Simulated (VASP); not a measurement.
# ZnF (Fmmm) in VASP: further runs

Runs on ZnF. Level: PBE. Tasks: single point.

Everything below comes from runs of VASP 6.6.1. Logs are shortened: lines on timing, memory, paths and dates and some standing lists are left out, and cuts for length are marked.

**1. The cell of the first run**

It takes space group Fmmm (No. 69, orthorhombic). The conventional cell has a = 4.615 Å, b = 4.908 Å, c = 5.239 Å, α = 90.00°, β = 90.00°, γ = 90.00°. Within 3.0 Å of Zn (site symmetry mmm) lie 6 F at 2.31 to 2.62 Å. F (site symmetry mmm) has 6 Zn at 2.31 to 2.62 Å within 3.0 Å.

**2. Single point, PBE**

INCAR

```
SYSTEM = ZnF
PREC = Accurate
ENCUT = 600
EDIFF = 1E-6
ISMEAR = 0
SIGMA = 0.1
LREAL = .FALSE.
LASPH = .TRUE.
NELM = 120
ALGO = Normal
ISIF = 2
LWAVE = .FALSE.
LCHARG = .FALSE.
GGA = PE
NBANDS = 16
GGA_COMPAT = .FALSE.
```

KPOINTS

```
Automatic mesh
0
G
  6 6 6
  0 0 0
```

POSCAR

```
ZnF
1.0
    0.0000000000      2.4541159542      2.6192527287
    2.3073277102      0.0000000000      2.6192527287
    2.3073277102      2.4541159542      0.0000000000
Zn F
1 1
Direct
    0.0000000000      0.0000000000      0.0000000000
    0.5000000000      0.5000000000      0.5000000000
```

Potentials or basis: VASP PAW PBE potentials, release 64 (Zn, F).

On the command line:

```
> cat potpaw_PBE.64/Zn/POTCAR potpaw_PBE.64/F/POTCAR > POTCAR
> mpirun -np 1 vasp_std > vasp.out
```

OUTCAR:

```text
SYSTEM = ZnF
   PREC = Accurate
   ENCUT = 600
   EDIFF = 1E-6
   ISMEAR = 0
   LREAL = .FALSE.
   LASPH = .TRUE.
   NELM = 120
   ISIF = 2
   GGA = PE

 ion  position               nearest neighbor table
   1  0.000  0.000  0.000-   2 2.31   2 2.31   2 2.45   2 2.45
   2  0.500  0.500  0.500-   1 2.31   1 2.31   1 2.45   1 2.45

  LATTYP: Found a face centered orthorhombic cell.
 ALAT       =     4.6146554204
 B/A-ratio  =     1.0636182903
 C/A-ratio  =     1.1351888668

  Lattice vectors:

 A1 = (   0.0000000000,   2.4541159542,   2.6192527287)
 A2 = (   2.3073277102,   0.0000000000,   2.6192527287)
 A3 = (   2.3073277102,   2.4541159542,   0.0000000000)

Analysis of symmetry for initial positions (statically):
=====================================================================
 Subroutine PRICEL returns:
 Original cell was already a primitive cell.

 Routine SETGRP: Setting up the symmetry group for a
 face centered orthorhombic supercell.

 Subroutine GETGRP returns: Found  8 space group operations
 (whereof  8 operations were pure point group operations)
 out of a pool of  8 trial point group operations.

The static configuration has the point symmetry D_2h.

Analysis of symmetry for dynamics (positions and initial velocities):
=====================================================================
 Subroutine PRICEL returns:
 Original cell was already a primitive cell.

 Routine SETGRP: Setting up the symmetry group for a
 face centered orthorhombic supercell.

 Subroutine GETGRP returns: Found  8 space group operations
 (whereof  8 operations were pure point group operations)
 out of a pool of  8 trial point group operations.

The dynamic configuration has the point symmetry D_2h.

 Subroutine INISYM returns: Found  8 space group operations
 (whereof  8 operations are pure point group operations),
 and found     1 'primitive' translations

----------------------------------------------------------------------------------------

                                     Primitive cell

  volume of cell :      29.6628

  direct lattice vectors                    reciprocal lattice vectors
     0.000000000  2.454115954  2.619252729    -0.216700904  0.203739354  0.190894141
     2.307327710  0.000000000  2.619252729     0.216700904 -0.203739354  0.190894141
     2.307327710  2.454115954  0.000000000     0.216700904  0.203739354 -0.190894141

  length of vectors
     3.589313301  3.490593935  3.368448646     0.353425493  0.353425493  0.353425493

  position of ions in fractional coordinates (direct lattice)
     0.000000000  0.000000000  0.000000000
     0.500000000  0.500000000  0.500000000

  ion indices of the primitive-cell ions
   primitive index   ion index
                 1           1
                 2           2

----------------------------------------------------------------------------------------

 KPOINTS: Automatic mesh

Automatic generation of k-mesh.
 Grid dimensions read from file:
 generate k-points for:    6    6    6

 Generating k-lattice:

  Cartesian coordinates                     Fractional coordinates (reciprocal lattice)
    -0.036116817  0.033956559  0.031815690     0.166666667  0.000000000  0.000000000
     0.036116817 -0.033956559  0.031815690     0.000000000  0.166666667  0.000000000
     0.036116817  0.033956559 -0.031815690    -0.000000000 -0.000000000  0.166666667

  Length of vectors
     0.058904249  0.058904249  0.058904249

  Shift w.r.t. Gamma in fractional coordinates (k-lattice)
     0.000000000  0.000000000  0.000000000

 Subroutine IBZKPT returns following result:
 ===========================================

 Found     46 irreducible k-points:

 Following reciprocal coordinates:
            Coordinates               Weight
  0.000000  0.000000  0.000000      1.000000
  0.166667 -0.000000  0.000000      8.000000
  0.333333 -0.000000 -0.000000      8.000000
  0.500000  0.000000  0.000000      4.000000
  0.166667  0.166667  0.000000      2.000000
  0.333333  0.166667 -0.000000      8.000000
[... 16 lines left out ...]
 -0.166667  0.166667  0.166667      8.000000
  0.500000  0.333333  0.166667      4.000000
 [... further k-points ...]
   k-points           NKPTS =     46   k-points in BZ     NKDIM =     46   number of bands    NBANDS=     16
   number of dos      NEDOS =    301   number of ions     NIONS =      2
   total plane-waves  NPLWV =  23520
   dimension x,y,z NGX =    30 NGY =   28 NGZ =   28
   dimension x,y,z NGXF=    60 NGYF=   56 NGZF=   56
   ions per type =               1   1
   NGX,Y,Z   is equivalent  to a cutoff of  13.90, 13.34, 13.82 a.u.
   NGXF,Y,Z  is equivalent  to a cutoff of  27.79, 26.67, 27.64 a.u.
 SYSTEM =  ZnF
   PREC   = accura    normal or accurate (medium, high low for compatibility)
   ISTART =      0    job   : 0-new  1-cont  2-samecut
   ICHARG =      2    charge: 1-file 2-atom 10-const
   ISPIN  =      1    spin polarized calculation?
   LNONCOLLINEAR =      F non collinear calculations
   LSORBIT =      F    spin-orbit coupling
   LASPH  =      T    aspherical Exc in radial PAW
   ENCUT  =  600.0 eV  44.10 Ry    6.64 a.u.   7.17  6.97  6.73*2*pi/ulx,y,z
   NELM   =    120;   NELMIN=  2; NELMDL= -5     # of ELM steps
   EDIFF  = 0.1E-05   stopping-criterion for ELM
   LREAL  =      F    real-space projection
   EDIFFG = 0.1E-04   stopping-criterion for IOM
   NSW    =      0    number of steps for IOM
   IBRION =     -1    ionic relax: 0-MD 1-quasi-New 2-CG
   NFREE  =      0    steps in history (QN), initial steepest desc. (CG)
   ISIF   =      2    stress and relaxation
   ISYM   =      2    0-nonsym 1-usesym 2-fastsym
   POTIM  = 0.5000    time-step for ionic-motion
   TEBEG  =    0.0;   TEEND  =   0.0 temperature during run
   PSTRESS=    0.0 pullay stress
   NELECT =      19.0000    total number of electrons
   NUPDOWN=      -1.0000    fix difference up-down
   EMIN   =  10.00;   EMAX   =-10.00  energy-range for DOS
   EFERMI =   0.00;   METHOD = LEGACY
   ISMEAR =     0;   SIGMA  =   0.10  broadening in eV -4-tet -1-fermi 0-gaus
   EFERMI_NEDOS =   21; number of points for ismear=-14 and -15
   IALGO  =     38    algorithm
   IMIX   =      4    mixing-type and parameters
     AMIX     =   0.40;   BMIX     =  1.00
     AMIX_MAG =   1.60;   BMIX_MAG =  1.00
  volume/ion in A,a.u.               =      14.83       100.09
  Fermi-wavevector in a.u.,A,eV,Ry     =   1.411201  2.666783 27.095831  1.991487
  Thomas-Fermi vector in A             =   2.533076
   LORBIT       =      0    0 simple, 1 ext, 2 COOP (PROOUT), +10 PAW based schemes
   GGA     = PE    functional components
   LHFCALC =     F    Hartree Fock is set to
   AEXX    =    0.0000 exact exchange contribution
   IVDW    =     0    specifies the selected vdW correction
   LEPSILON=     F    determine dielectric tensor
   LRPA    =     F    only Hartree local field effects (RPA)
 non-spin polarized calculation
 Gauss-broadening in eV      SIGMA  =   0.10
  energy-cutoff  :      600.00
  volume of cell :       29.66
 maximum number of plane-waves:      1004
 NGX is ok and might be reduce to    30
   NGX = 15   NGY = 13   NGZ = 13

 number of electron      19.0000005 magnetization

 Free energy of the ion-electron system (eV)
  ---------------------------------------------------
  ext. energy  EPLUGINS =         0.00000000
  ---------------------------------------------------
  free energy    TOTEN  =        -5.02024705 eV

  energy without entropy =       -5.01480302  energy(sigma->0) =       -5.01752504

 E-fermi :   2.1315     XC(G=0): -10.0155

 val. band max:        2.0871681766   @ k =   0.5000  -0.0000   0.3333
 cond. band min:       2.1342424067   @ k =  -0.3333   0.0000   0.1667
 fundamental gap:      0.0470742302
 Fermi energy:         2.1315094527

 k-point     1 :       0.0000    0.0000    0.0000
  band No.  band energies     occupation
      1     -22.4931      2.00000
      2      -5.2160      2.00000
      3      -5.1766      2.00000
      4      -5.1599      2.00000
      5      -5.1485      2.00000
      6      -5.0417      2.00000
[... 8 lines left out ...]
     15      15.1241      0.00000
     16      15.4155      0.00000

 k-point     2 :       0.1667   -0.0000    0.0000
  band No.  band energies     occupation
      1     -22.4496      2.00000
      2      -5.3607      2.00000
      3      -5.2935      2.00000
      4      -5.2787      2.00000
      5      -5.1391      2.00000
      6      -5.1325      2.00000
[... 8 lines left out ...]
     15      16.1198      0.00000
     16      16.4582      0.00000

 k-point     3 :       0.3333   -0.0000   -0.0000
  band No.  band energies     occupation
      1     -22.3612      2.00000
      2      -5.9910      2.00000
      3      -5.6105      2.00000
      4      -5.5201      2.00000
      5      -5.0839      2.00000
      6      -5.0453      2.00000
[... 8 lines left out ...]
     15      17.2585      0.00000
     16      18.0975      0.00000

 k-point     4 :       0.5000    0.0000    0.0000
  band No.  band energies     occupation
      1     -22.3163      2.00000
      2      -6.3000      2.00000
      3      -5.7456      2.00000
      4      -5.6237      2.00000
      5      -5.0578      2.00000
      6      -4.9970      2.00000
[... 8 lines left out ...]
     15      17.7326      0.00000
     16      19.1363      0.00000
[... 324 lines left out ...]
 k-point    22 :      -0.3333    0.1667    0.1667
  band No.  band energies     occupation
      1     -22.3026      2.00000
      2      -6.0787      2.00000
      3      -5.6513      2.00000
      4      -5.5221      2.00000
      5      -5.0948      2.00000
      6      -4.9938      2.00000
[... 8 lines left out ...]
     15      17.8938      0.00000
     16      19.0446      0.00000

 k-point    23 :      -0.1667    0.1667    0.1667
  band No.  band energies     occupation
      1     -22.3513      2.00000
      2      -6.0516      2.00000
      3      -5.4217      2.00000
      4      -5.3603      2.00000
      5      -5.1595      2.00000
      6      -5.0359      2.00000
[... 8 lines left out ...]
     15      18.2163      0.00000
     16      19.5299      0.00000

 k-point    24 :       0.5000    0.3333    0.1667
  band No.  band energies     occupation
      1     -22.3353      2.00000
      2      -5.5647      2.00000
      3      -5.4735      2.00000
      4      -5.3521      2.00000
      5      -5.0507      2.00000
      6      -5.0230      2.00000
[... 8 lines left out ...]
     15      17.7041      0.00000
     16      20.3813      0.00000

 [... further k-points ...]

------------------------ aborting loop because EDIFF is reached ----------------------------------------

  FORCE on cell =-STRESS in cart. coord.  units (eV):
  Direction    XX          YY          ZZ          XY          YZ          ZX
  --------------------------------------------------------------------------------------
  -------------------------------------------------------------------------------------
  Total       -0.4386665     -0.0823781     -0.0107938      0.0000000      0.0000000      0.0000000
  in kB      -23.6937212     -4.4494910     -0.5830058      0.0000000      0.0000000      0.0000000
  external PRESSURE =      -9.5754060 kB  Pullay stress =       0.0000000 kB

 VOLUME and BASIS-vectors are now :
 -----------------------------------------------------------------------------
  energy-cutoff  :      600.00
  volume of cell :       29.66
      direct lattice vectors                 reciprocal lattice vectors
     0.000000000  2.454115954  2.619252729    -0.216700904  0.203739354  0.190894141
     2.307327710  0.000000000  2.619252729     0.216700904 -0.203739354  0.190894141
     2.307327710  2.454115954  0.000000000     0.216700904  0.203739354 -0.190894141

 POSITION                                       TOTAL-FORCE (eV/Angst)
 -----------------------------------------------------------------------------------
      0.00000      0.00000      0.00000        -0.000000      0.000000     -0.000000
      2.30733      2.45412      2.61925         0.000000      0.000000      0.000000
 -----------------------------------------------------------------------------------
    total drift:                                0.000000      0.000000      0.000000

  FREE ENERGIE OF THE ION-ELECTRON SYSTEM (eV)
  ---------------------------------------------------
  free  energy   TOTEN  =        -5.0202470531 eV

  energy  without entropy=       -5.0148030171  energy(sigma->0) =       -5.01752504
```

Run time: 40 s. Hardware: 1 thread of Intel Xeon Platinum 8259CL at 2.50GHz (Skylake/Cascade Lake), shared host; peak memory 0.17 GiB.

What came out:

```
Free energy            : -5.0202 eV
Pressure               : -1.0 GPa
Band gap on the k mesh : zero (an odd number of electrons rules out a gap without spin polarisation)
```

Caveat: the k points lie up to 0.37 Å⁻¹ apart, too coarse for converged energies and pressures of a metal; an odd number of electrons without spin polarisation forces a metal; a magnetic or distorted state may lie lower.

**3. Single point, PBE, collinear spin**

INCAR

```
ALGO = Normal ; EDIFF = 1E-6
ENCUT = 600 ; GGA = PE
GGA_COMPAT = False ; ISIF = 2
ISMEAR = 0 ; ISPIN = 2
LASPH = True ; LCHARG = True
LELF = True ; LORBIT = 11
LREAL = False ; LVHAR = True
LWAVE = False ; MAGMOM = 0 1
NBANDS = 20 ; NELM = 200
PREC = Accurate ; SIGMA = 0.1
```

KPOINTS

```
k-points
0
Gamma
  6 6 6
```

POSCAR is that of step 2.

Potentials or basis: VASP PAW PBE potentials, release 64 (Zn, F).

On the command line:

```
> cat potpaw_PBE.64/Zn/POTCAR potpaw_PBE.64/F/POTCAR > POTCAR
> mpirun -np 1 vasp_std > vasp.out
```

OUTCAR:

```text
EDIFF = 1E-6
   ENCUT = 600
   GGA = PE
   ISIF = 2
   ISMEAR = 0
   ISPIN = 2
   LASPH = True
   LORBIT = 11
   LREAL = False
   NELM = 200
   PREC = Accurate

 ion  position               nearest neighbor table
   1  0.000  0.000  0.000-   2 2.31   2 2.31   2 2.45   2 2.45
   2  0.500  0.500  0.500-   1 2.31   1 2.31   1 2.45   1 2.45

  LATTYP: Found a face centered orthorhombic cell.
 ALAT       =     4.6146554204
 B/A-ratio  =     1.0636182903
 C/A-ratio  =     1.1351888668

  Lattice vectors:

[... 1322 lines left out ...]
  external PRESSURE =      -9.6996862 kB  Pullay stress =       0.0000000 kB

 VOLUME and BASIS-vectors are now :
 -----------------------------------------------------------------------------
  energy-cutoff  :      600.00
  volume of cell :       29.66
      direct lattice vectors                 reciprocal lattice vectors
     0.000000000  2.454115954  2.619252729    -0.216700904  0.203739354  0.190894141
     2.307327710  0.000000000  2.619252729     0.216700904 -0.203739354  0.190894141
     2.307327710  2.454115954  0.000000000     0.216700904  0.203739354 -0.190894141

 POSITION                                       TOTAL-FORCE (eV/Angst)
 -----------------------------------------------------------------------------------
      0.00000      0.00000      0.00000         0.000000      0.000000     -0.000000
      2.30733      2.45412      2.61925        -0.000000     -0.000000      0.000000
 -----------------------------------------------------------------------------------
    total drift:                                0.000000      0.000000      0.000000

  FREE ENERGIE OF THE ION-ELECTRON SYSTEM (eV)
  ---------------------------------------------------
  free  energy   TOTEN  =        -5.0202470594 eV

  energy  without entropy=       -5.0148014028  energy(sigma->0) =       -5.01752423

 total charge

# of ion       s       p       d       tot
------------------------------------------
    1        0.548   0.143   9.796  10.487
    2        1.760   4.257   0.000   6.017
--------------------------------------------------
tot          2.307   4.400   9.796  16.504

 magnetization (x)

# of ion       s       p       d       tot
------------------------------------------
    1        0.000   0.000   0.000   0.000
    2        0.000   0.000   0.000   0.000
--------------------------------------------------
tot          0.000   0.000   0.000   0.000
```

stdout:

```text
POSCAR found type information on POSCAR ZnF
 POSCAR found :  2 types and       2 ions
 scaLAPACK will be used
 LDA part: xc-table for (Slater+PW92), standard interpolation
 POSCAR, INCAR and KPOINTS ok, starting setup
 FFT: planning ... GRIDC
 FFT: planning ... GRID_SOFT
 FFT: planning ... GRID
 WAVECAR not read
 entering main loop
```

Wall time 80 s (1 thread of Intel Xeon Platinum 8259CL at 2.50GHz (Skylake/Cascade Lake), shared host); peak memory 0.21 GiB.

What came out:

| Property | Result |
| --- | --- |
| Free energy | -5.0202 eV |
| Pressure | -1.0 GPa |
| Net moment | 0.00 μB per cell |
| Valence electrons inside the program's atomic spheres | Zn 10.49; F 6.02 |

Caveat: the k points lie up to 0.37 Å⁻¹ apart.

The gap in the log of VASP goes by the Fermi energy; the results here count the filled bands.